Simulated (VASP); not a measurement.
# In (C2/c) in VASP: a series of runs, part 2 of 2

VASP 6.6.1. The steps go on from the part before.

### 4 Single point, BLYP (33.28 Å³/atom)

This run uses another cell than the first one, of 33.28 Å³/atom.

INCAR

```
PREC     = Accurate       # precision mode
ENCUT    = 500            # plane-wave cutoff, eV
EDIFF    = 1E-6           # SCF threshold, eV
ISMEAR   = -1             # smearing method
SIGMA    = 0.1            # smearing width, eV
LREAL    = False          # projectors in reciprocal space
LASPH    = True           # aspherical terms in the spheres
NELM     = 120            # most SCF steps
ALGO     = Normal         # electronic algorithm
ISIF     = 2              # what is computed and relaxed
LWAVE    = False          # write WAVECAR
LCHARG   = True           # write CHGCAR
GGA      = B5             # functional
ALDAX    = 1.0          
AGGAX    = 1.0          
AGGAC    = 1.0          
ALDAC    = 0.0          
LELF     = True           # ELF
LVHAR    = True         
NBANDS   = 20             # bands
GGA_COMPAT= False
```

KPOINTS

```
Automatic mesh
0
Gamma
  11 11 9
```

POSCAR

```
In
1.0
   -3.3691379481      3.8352642639      1.6304345915
    3.8352642639     -3.3691379481      1.6304345915
    2.7220991712      2.7220991712     -0.7767233903
In
2
Direct
    0.0067000097      0.9932999903      0.0000000000
    0.7432999903      0.2567000097      0.5000000000
```

Potentials or basis: VASP PAW PBE potentials, release 64 (In_d).

On the command line:

```bash
$ cat potpaw_PBE.64/In_d/POTCAR > POTCAR
$ mpirun -np 1 vasp_std > vasp.out
```

OUTCAR:

```text
PREC = Accurate
   ENCUT = 500
   EDIFF = 1E-6
   ISMEAR = -1
   LREAL = False
   LASPH = True
   NELM = 120
   ISIF = 2
   GGA = B5

 ion  position               nearest neighbor table
   1  0.007  0.993  0.000-   2 3.33   2 3.33   2 3.53   2 3.53   2 3.53   2 3.53
   2  0.743  0.257  0.500-   1 3.33   1 3.33   1 3.53   1 3.53   1 3.53   1 3.53

  LATTYP: Found a base centered monoclinic cell.
 ALAT       =     3.3268326248
 B/A-ratio  =     3.0625416022
 C/A-ratio  =     1.1804639577
[... 745 lines left out ...]

  FORCE on cell =-STRESS in cart. coord.  units (eV):
  Direction    XX          YY          ZZ          XY          YZ          ZX
  --------------------------------------------------------------------------------------
  -------------------------------------------------------------------------------------
  Total       -0.3008185     -0.3008185     -0.3563373      0.0623309     -0.0178143     -0.0178143
  in kB       -7.2413174     -7.2413174     -8.5777691      1.5004326     -0.4288263     -0.4288278
  external PRESSURE =      -7.6868013 kB  Pullay stress =       0.0000000 kB

 VOLUME and BASIS-vectors are now :
 -----------------------------------------------------------------------------
  energy-cutoff  :      500.00
  volume of cell :       66.56
      direct lattice vectors                 reciprocal lattice vectors
    -3.369137948  3.835264264  1.630434592    -0.027364520  0.111439501  0.294648569
     3.835264264 -3.369137948  1.630434592     0.111439501 -0.027364520  0.294648569
     2.722099171  2.722099171 -0.776723390     0.176483364  0.176483364 -0.050454977

 POSITION                                       TOTAL-FORCE (eV/Angst)
 -----------------------------------------------------------------------------------
      3.78699     -3.32087      1.63043        -0.006662      0.006662      0.000000
     -0.15872      3.34694      1.24207         0.006662     -0.006662     -0.000000
 -----------------------------------------------------------------------------------
    total drift:                               -0.000000     -0.000000      0.000000

  FREE ENERGIE OF THE ION-ELECTRON SYSTEM (eV)
  ---------------------------------------------------
  free  energy   TOTEN  =        -3.7556201489 eV

  energy  without entropy=       -3.7193479877  energy(sigma->0) =       -3.73748407
```

OSZICAR:

```text
N       E                     dE             d eps       ncg     rms          rms(c)
DAV:   1     0.212261687509E+03    0.21226E+03   -0.12378E+04 12012   0.159E+03
DAV:   2     0.128067267792E+02   -0.19945E+03   -0.19609E+03 12120   0.365E+02
DAV:   3    -0.322956947695E+01   -0.16036E+02   -0.15952E+02 13896   0.119E+02
DAV:   4    -0.376503675940E+01   -0.53547E+00   -0.53521E+00 14036   0.244E+01
DAV:   5    -0.380202016311E+01   -0.36983E-01   -0.36982E-01 18272   0.514E+00    0.244E+00
DAV:   6    -0.375893082475E+01    0.43089E-01   -0.10989E-01 15876   0.495E+00    0.986E-01
DAV:   7    -0.375512594502E+01    0.38049E-02   -0.23772E-02 16084   0.206E+00    0.304E-01
DAV:   8    -0.375557010048E+01   -0.44416E-03   -0.19919E-03 13084   0.483E-01    0.375E-02
DAV:   9    -0.375560317632E+01   -0.33076E-04   -0.12631E-04 15252   0.135E-01    0.254E-02
DAV:  10    -0.375561926921E+01   -0.16093E-04   -0.21855E-05 13928   0.365E-02    0.509E-03
DAV:  11    -0.375562032464E+01   -0.10554E-05   -0.18834E-06 11560   0.143E-02    0.247E-03
DAV:  12    -0.375562014892E+01    0.17572E-06   -0.18913E-07  7148   0.495E-03
   1 F= -.37556201E+01 E0= -.37374841E+01  d E =-.362722E-01
```

Wall time 7 min (1 thread of Oxide Virtual Turin-like, shared host); peak memory 0.39 GiB.

Results:

* Free energy: -3.7556 eV
* Pressure: -0.8 GPa
* Largest force: 0.009 eV/Å
* Band gap on the k mesh: zero (bands 13 and 14 overlap by 5.53 eV)

Forces in eV/Å, atoms in the order of the input:
```
In  -0.007  0.007  0.000
In   0.007 -0.007  0.000
```

Levels at points of the mesh, in eV from the Fermi level:
| k point | band 11 | band 12 | band 13 | band 14 | band 15 | band 16 |
| --- | --- | --- | --- | --- | --- | --- |
| (0.00, 0.00, 0.00) | -8.18 | -2.79 | -1.52 | 1.70 | 5.27 | 6.75 |

Caveat: the PAW data sets were made with another functional, which shifts forces and pressure a little; spin-orbit coupling is left out, which moves the levels of the heavy elements.

### 5 Single point, BLYP (34.56 Å³/atom)

This run uses another cell than the first one, of 34.56 Å³/atom.

INCAR

```
  PREC = Accurate
  ENCUT = 500
  EDIFF = 1E-6
  ISMEAR = -1
  SIGMA = 0.1
  LREAL = F
  LASPH = T
  NELM = 120
  ALGO = Normal
  ISIF = 2
  LWAVE = F
  LCHARG = T
  GGA = B5
  ALDAX = 1.0
  AGGAX = 1.0
  AGGAC = 1.0
  ALDAC = 0.0
  LELF = T
  LVHAR = T
  NBANDS = 20
  GGA_COMPAT = F
```

KPOINTS

```
regular mesh
0
Gamma
  11 11 9
```

POSCAR

```
In
1.0
   -3.4117897917      3.8838170671      1.6510751952
    3.8838170671     -3.4117897917      1.6510751952
    2.7565597811      2.7565597811     -0.7865563758
In
2
Direct
    0.0067000097      0.9932999903      0.0000000000
    0.7432999903      0.2567000097      0.5000000000
```

On the command line:

```bash
$ cat potpaw_PBE.64/In_d/POTCAR > POTCAR
$ mpirun -np 1 vasp_std > vasp.out
```

Wall time 6.5 min (1 thread of Oxide Virtual Turin-like, shared host); peak memory 0.4 GiB.

The run converged. Its results:

| Item | Value |
| --- | --- |
| Free energy | -3.7395 eV |
| Pressure | -1.4 GPa |
| Largest force | 0.010 eV/Å |
| Band gap on the k mesh | zero (bands 13 and 14 overlap by 5.34 eV) |

Forces on the atoms (eV/Å):
```
In  -0.007  0.007  0.000
In   0.007 -0.007  0.000
```

Stress tensor (GPa, compression positive):
```
-1.31  0.18 -0.05
 0.18 -1.31 -0.05
-0.05 -0.05 -1.48
```

Levels at points of the mesh, in eV from the Fermi level:
```tsv
k point	band 10	band 11	band 12	band 13	band 14	band 15	band 16	band 17
(0.00, 0.00, 0.00)	-14.32	-7.99	-2.87	-1.44	1.67	5.20	6.54	6.56
```

Caveat: the PAW data sets were made with another functional, which shifts forces and pressure a little; spin-orbit coupling is left out, which moves the levels of the heavy elements.

### 6 Overview

```csv
cell,gap on the mesh (eV),pressure (GPa),largest force (eV/Å)
"a = 5.218, b = 5.218, c = 3.824 Å, angles 90.0, 90.0, 143.8°, 2 atoms",none,1.0,0.01
"a = 5.289, b = 5.289, c = 3.876 Å, angles 90.0, 90.0, 143.8°, 2 atoms",none,0.0,0.01
"a = 5.359, b = 5.359, c = 3.927 Å, angles 90.0, 90.0, 143.8°, 2 atoms",none,-0.8,0.01
"a = 5.427, b = 5.427, c = 3.977 Å, angles 90.0, 90.0, 143.8°, 2 atoms",none,-1.4,0.01
```

Alike in all rows: task single point; level BLYP; potentials or basis VASP PAW PBE potentials, release 64 (In_d); no spin polarisation; k mesh 11 × 11 × 9; cutoff (eV) 500; smearing fermi-dirac 0.1 eV.

Caveats: the PAW data sets were made with another functional, which shifts forces and pressure a little; spin-orbit coupling is left out, which moves the levels of the heavy elements.

Total energies depend on the potentials used, so only differences within one code and one set of settings carry meaning.
